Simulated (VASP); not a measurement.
# Bi (Pm-3m) in VASP: relaxation of cell and atoms with r2SCAN

Aim: the relaxation of cell and atoms of Bi with r2SCAN.

All numbers are computed with VASP 6.6.1; they aren't measurements. Logs are shortened: lines on timing, memory, paths and dates and some standing lists are left out, and cuts for length are marked.

## Step 1: The cell of the first run

It takes space group Pm-3m (No. 221, cubic). The conventional cell has a = 3.380 Å, b = 3.380 Å, c = 3.380 Å, α = 90.00°, β = 90.00°, γ = 90.00°. Within 4.4 Å of Bi (site symmetry m-3m) lie 6 Bi at 3.38 Å.

This isn't the form of Bi at room conditions, which is rhombohedral.

## Step 2: Relaxation of cell and atoms, r2SCAN

POSCAR reads:

```
Bi
1.0
    3.3800000000      0.0000000000      0.0000000000
    0.0000000000      3.3800000000      0.0000000000
    0.0000000000      0.0000000000      3.3800000000
Bi
1
Direct
    0.0000000000      0.0000000000      0.0000000000
```

INCAR.step1 reads:

```
  PREC = Accurate
  ENCUT = 550
  ISMEAR = -1
  SIGMA = 0.1
  LREAL = F
  LASPH = T
  NELM = 120
  GGA = PE
  ALGO = Normal
  EDIFF = 1E-5
  LWAVE = T
  LCHARG = F
  GGA_COMPAT = F
  IBRION = 2
  ISIF = 3
  EDIFFG = -0.005
  NELMIN = 4
  NSW = 100
```

INCAR.step2 reads:

```
  PREC = Accurate
  ENCUT = 550
  EDIFF = 1E-7
  ISMEAR = -1
  SIGMA = 0.1
  LREAL = F
  LASPH = T
  NELM = 120
  ALGO = Normal
  ISIF = 3
  LWAVE = F
  LCHARG = F
  METAGGA = R2SCAN
  LMIXTAU = T
  IBRION = 2
  NSW = 80
  EDIFFG = -0.02
  ISTART = 1
  GGA_COMPAT = F
  NELMIN = 4
```

KPOINTS reads:

```
regular mesh
0
Gamma
  6 6 6
```

Potentials or basis: VASP PAW PBE potentials, release 64 (Bi_d).

Run with:

```
$ cat potpaw_PBE.64/Bi_d/POTCAR > POTCAR
$ cp INCAR.step1 INCAR
$ mpirun -np 1 vasp_std > vasp.out
$ cp INCAR.step2 INCAR
$ mpirun -np 1 vasp_std > vasp.out
```

OUTCAR:

```text
PREC = Accurate
   ENCUT = 550
   EDIFF = 1E-7
   ISMEAR = -1
   LREAL = F
   LASPH = T
   NELM = 120
   ISIF = 3
   METAGGA = R2SCAN
   IBRION = 2
   NSW = 80
   EDIFFG = -0.02
   ISTART = 1
   NELMIN = 4

 ion  position               nearest neighbor table
   1  0.000  0.000  0.000-

  LATTYP: Found a simple cubic cell.
 ALAT       =     3.3800000000

  Lattice vectors:

 A1 = (   3.3800000000,   0.0000000000,   0.0000000000)
 A2 = (   0.0000000000,   3.3800000000,   0.0000000000)
 A3 = (   0.0000000000,   0.0000000000,   3.3800000000)

Analysis of symmetry for initial positions (statically):
=====================================================================
 Subroutine PRICEL returns:
 Original cell was already a primitive cell.

 Routine SETGRP: Setting up the symmetry group for a
 simple cubic supercell.

 Subroutine GETGRP returns: Found 48 space group operations
 (whereof 48 operations were pure point group operations)
 out of a pool of 48 trial point group operations.

The static configuration has the point symmetry O_h .

Analysis of symmetry for dynamics (positions and initial velocities):
=====================================================================
 Subroutine PRICEL returns:
 Original cell was already a primitive cell.

 Routine SETGRP: Setting up the symmetry group for a
 simple cubic supercell.

 Subroutine GETGRP returns: Found 48 space group operations
 (whereof 48 operations were pure point group operations)
 out of a pool of 48 trial point group operations.

The dynamic configuration has the point symmetry O_h .

 Subroutine INISYM returns: Found 48 space group operations
 (whereof 48 operations are pure point group operations),
 and found     1 'primitive' translations

----------------------------------------------------------------------------------------

                                     Primitive cell

  volume of cell :      38.6145

  direct lattice vectors                    reciprocal lattice vectors
     3.380000000  0.000000000  0.000000000     0.295857988  0.000000000  0.000000000
     0.000000000  3.380000000  0.000000000     0.000000000  0.295857988  0.000000000
     0.000000000  0.000000000  3.380000000     0.000000000  0.000000000  0.295857988

  length of vectors
     3.380000000  3.380000000  3.380000000     0.295857988  0.295857988  0.295857988

  position of ions in fractional coordinates (direct lattice)
     0.000000000  0.000000000  0.000000000

  ion indices of the primitive-cell ions
   primitive index   ion index
                 1           1

----------------------------------------------------------------------------------------
[... 58 lines left out ...]
   ICHARG =      0    charge: 1-file 2-atom 10-const
   ISPIN  =      1    spin polarized calculation?
   LNONCOLLINEAR =      F non collinear calculations
   LSORBIT =      F    spin-orbit coupling
   LASPH  =      T    aspherical Exc in radial PAW
   ENCUT  =  550.0 eV  40.42 Ry    6.36 a.u.   6.46  6.46  6.46*2*pi/ulx,y,z
   NELM   =    120;   NELMIN=  4; NELMDL=  0     # of ELM steps
   EDIFF  = 0.1E-06   stopping-criterion for ELM
   LREAL  =      F    real-space projection
   EDIFFG = -.2E-01   stopping-criterion for IOM
   NSW    =     80    number of steps for IOM
   IBRION =      2    ionic relax: 0-MD 1-quasi-New 2-CG
   NFREE  =      1    steps in history (QN), initial steepest desc. (CG)
   ISIF   =      3    stress and relaxation
   ISYM   =      2    0-nonsym 1-usesym 2-fastsym
   POTIM  = 0.5000    time-step for ionic-motion
   TEBEG  =    0.0;   TEEND  =   0.0 temperature during run
   PSTRESS=    0.0 pullay stress
   NELECT =      15.0000    total number of electrons
   NUPDOWN=      -1.0000    fix difference up-down
   EMIN   =  10.00;   EMAX   =-10.00  energy-range for DOS
   EFERMI =   0.00;   METHOD = LEGACY
   ISMEAR =    -1;   SIGMA  =   0.10  broadening in eV -4-tet -1-fermi 0-gaus
   EFERMI_NEDOS =   21; number of points for ismear=-14 and -15
   IALGO  =     38    algorithm
   IMIX   =      4    mixing-type and parameters
     AMIX     =   0.40;   BMIX     =  1.00
     AMIX_MAG =   1.60;   BMIX_MAG =  1.00
  volume/ion in A,a.u.               =      38.61       260.58
  Fermi-wavevector in a.u.,A,eV,Ry     =   1.194507  2.257290 19.413418  1.426846
  Thomas-Fermi vector in A             =   2.330495
   LORBIT       =      0    0 simple, 1 ext, 2 COOP (PROOUT), +10 PAW based schemes
   METAGGA = R2SCAN    functional components
   LHFCALC =     F    Hartree Fock is set to
   AEXX    =    0.0000 exact exchange contribution
   IVDW    =     0    specifies the selected vdW correction
   LEPSILON=     F    determine dielectric tensor
   LRPA    =     F    only Hartree local field effects (RPA)
 conjugate gradient relaxation of ions
 non-spin polarized calculation
  energy-cutoff  :      550.00
  volume of cell :       38.61
 maximum number of plane-waves:      1146
 NGX is ok and might be reduce to    28

--------------------------------------- Ionic step        1  -------------------------------------------

 number of electron      15.0000002 magnetization

 Free energy of the ion-electron system (eV)
  ---------------------------------------------------
  ext. energy  EPLUGINS =         0.00000000
  ---------------------------------------------------
  free energy    TOTEN  =       -58.45108818 eV

  energy without entropy =      -58.43821938  energy(sigma->0) =      -58.44465378

 E-fermi :   5.3414     XC(G=0):  -9.7912

 val. band max:        4.9229861451   @ k =   0.5000   0.3333   0.3333
 cond. band min:       5.3600747140   @ k =   0.1667   0.0000   0.0000
 fundamental gap:      0.4370885689
 Fermi energy:         5.3414220348

 k-point     1 :       0.0000    0.0000    0.0000
  band No.  band energies     occupation
      1     -18.2821      2.00000
      2     -18.2821      2.00000
      3     -18.0403      2.00000
      4     -18.0403      2.00000
      5     -18.0403      2.00000
      6      -7.7603      2.00000
      7       8.2059      0.00000
      8       8.2059      0.00000
      9       8.2059      0.00000
     10      11.5824      0.00000
     11      13.1239      0.00000
[... 333 lines left out ...]
--------------------------------------- Ionic step        3  -------------------------------------------

 number of electron      14.9999997 magnetization

 Free energy of the ion-electron system (eV)
  ---------------------------------------------------
  ext. energy  EPLUGINS =         0.00000000
  ---------------------------------------------------
  free energy    TOTEN  =       -58.51165863 eV

  energy without entropy =      -58.49938876  energy(sigma->0) =      -58.50552369

 E-fermi :   6.5881     XC(G=0): -10.3271

 val. band max:        6.5341876804   @ k =   0.1667   0.0000   0.0000
 cond. band min:       6.7055474562   @ k =   0.5000   0.5000   0.3333
 fundamental gap:      0.1713597758
 Fermi energy:         6.5881173617

 k-point     1 :       0.0000    0.0000    0.0000
  band No.  band energies     occupation
      1     -17.2236      2.00000
      2     -17.2236      2.00000
      3     -16.8775      2.00000
      4     -16.8775      2.00000
      5     -16.8775      2.00000
      6      -7.2358      2.00000
      7       9.6915      0.00000
      8       9.6915      0.00000
      9       9.6915      0.00000
     10      13.3860      0.00000
     11      14.6202      0.00000
[... 292 lines left out ...]
  FREE ENERGIE OF THE ION-ELECTRON SYSTEM (eV)
  ---------------------------------------------------
  free  energy   TOTEN  =       -58.5116586260 eV

  energy  without entropy=      -58.4993887565  energy(sigma->0) =      -58.50552369

 reached required accuracy - stopping structural energy minimisation
```

Wall time 4.3 min (1 thread of Intel Xeon 8481C, shared host); peak memory 0.17 GiB.

Results:

* Free energy: -58.5117 eV
* Relaxed volume: 34.66 Å³/atom
* Relaxed cell: a = 3.260 Å, b = 3.260 Å, c = 3.260 Å, α = 90.00°, β = 90.00°, γ = 90.00°
* Space group after relaxing (to 0.1 Å): Pm-3m (No. 221)
* Energy gained by relaxing: 60.6 meV/atom
* Ionic steps: 3
* Pressure after relaxing: 0.0 GPa
* Band gap on the k mesh: zero (an odd number of electrons rules out a gap without spin polarisation)

The path:
```tsv
step	energy change (eV)	largest force (eV/Å)	pressure (GPa)	volume (Å³)
1	0.0000	0.0000	-4.43	38.61
2	-0.0457	0.0000	2.95	32.96
3	-0.0606	0.0000	-0.01	34.66
```

Final structure:
```yaml
crystal:
  lattice:
    - [3.26030, 0.00000, 0.00000]
    - [0.00000, 3.26030, 0.00000]
    - [0.00000, 0.00000, 3.26030]
  atoms:
    - { symbol: Bi, position: [0.00000, 0.00000, 0.00000] }
```

Caveat: the PAW data sets were made with another functional, which shifts forces and pressure a little; spin-orbit coupling is left out, which moves the levels of the heavy elements.

The gap in the log of VASP goes by the Fermi energy; the results here count the filled bands.